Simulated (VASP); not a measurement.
# Ba8Zn3O11: single point with PBE

The system is Ba8Zn3O11.

```xyz
22
Lattice="6.8952 -0.1913 -0.2264 -0.1731 9.2398 0.0283 -0.2203 -0.0527 7.3574" Properties=species:S:1:pos:R:3 pbc="T T T"
Ba    1.7145    0.6718    5.4096
Ba    3.7615    6.3721    4.0423
Ba    5.2132    0.5782    3.1707
Ba    3.0980    5.9870    0.2178
Ba    6.6864    6.3928    2.0314
Ba    5.3101   -0.4520    6.9073
Ba   -0.6806    3.7011    0.3188
Ba    2.0848    0.4253    1.5669
O     3.6715    8.7852    4.9049
O     5.1964    5.9113    6.1709
O     6.8390    8.0349    4.0415
O     1.5784    4.6272    1.8961
O     4.7678    4.6725    2.1039
O     1.4156    5.3325    5.1471
O     0.8425    7.6205    7.4510
O     2.3089    2.3326    3.4966
O     4.0939    1.8563    0.8847
O     7.3404    1.3471   -0.2034
O     4.2720    7.8986    1.7779
Zn    0.0876    6.7368    5.7700
Zn    3.3715    3.3130    2.0085
Zn    1.4882    4.0312    3.7988
```

```json
{
 "Program": "VASP 6.6.1",
 "Task": "single point",
 "Functional": "PBE",
 "Potentials or basis": "VASP PAW PBE potentials, release 64 (Ba_sv, O, Zn)",
 "Cutoff": "520 eV",
 "k mesh": "1 × 1 × 1, shifted",
 "Occupations": "gaussian, width 0.1 eV",
 "Spin": "no spin polarisation"
}
```

```
Pressure      : 1.6 GPa
Largest force : 0.372 eV/Å
```

Forces in eV/Å, atoms in the order of the input:
```
Ba  -0.062  0.127  0.015
Ba  -0.094 -0.094 -0.057
Ba   0.179  0.323 -0.041
Ba   0.016 -0.031 -0.057
Ba   0.053  0.032 -0.028
Ba  -0.001 -0.029  0.038
Ba  -0.038  0.135 -0.056
Ba  -0.021 -0.101  0.158
O   -0.056 -0.074  0.069
O    0.069 -0.034  0.022
O    0.018 -0.054  0.058
O    0.015 -0.112  0.015
O   -0.019 -0.063  0.056
O   -0.020  0.026  0.051
O   -0.054 -0.032 -0.089
O    0.031  0.033 -0.001
O    0.079  0.033 -0.131
O    0.057 -0.003 -0.021
O   -0.081 -0.093 -0.033
Zn   0.013  0.031 -0.008
Zn  -0.042  0.016  0.045
Zn  -0.040 -0.035 -0.006
```

Stress tensor (GPa, compression positive):
```
 1.51  0.03 -0.11
 0.03  1.69  0.08
-0.11  0.08  1.68
```

Levels at points of the mesh, in eV from the Fermi level:
| k point | band 89 | band 90 | band 91 | band 92 | band 93 | band 94 |
| --- | --- | --- | --- | --- | --- | --- |
| (0.25, 0.25, 0.25) | -0.64 | -0.57 | -0.47 | 2.20 | 3.14 | 3.29 |

It took 100 s on 1 thread of Intel(R) Xeon(R) 6975P-C (Granite Rapids), with other jobs on the host, peak memory 0.47 GiB.

Caveat: the k points lie up to 0.91 Å⁻¹ apart, too coarse for converged energies, forces and pressures; spin-orbit coupling is left out, which moves the levels of the heavy elements.
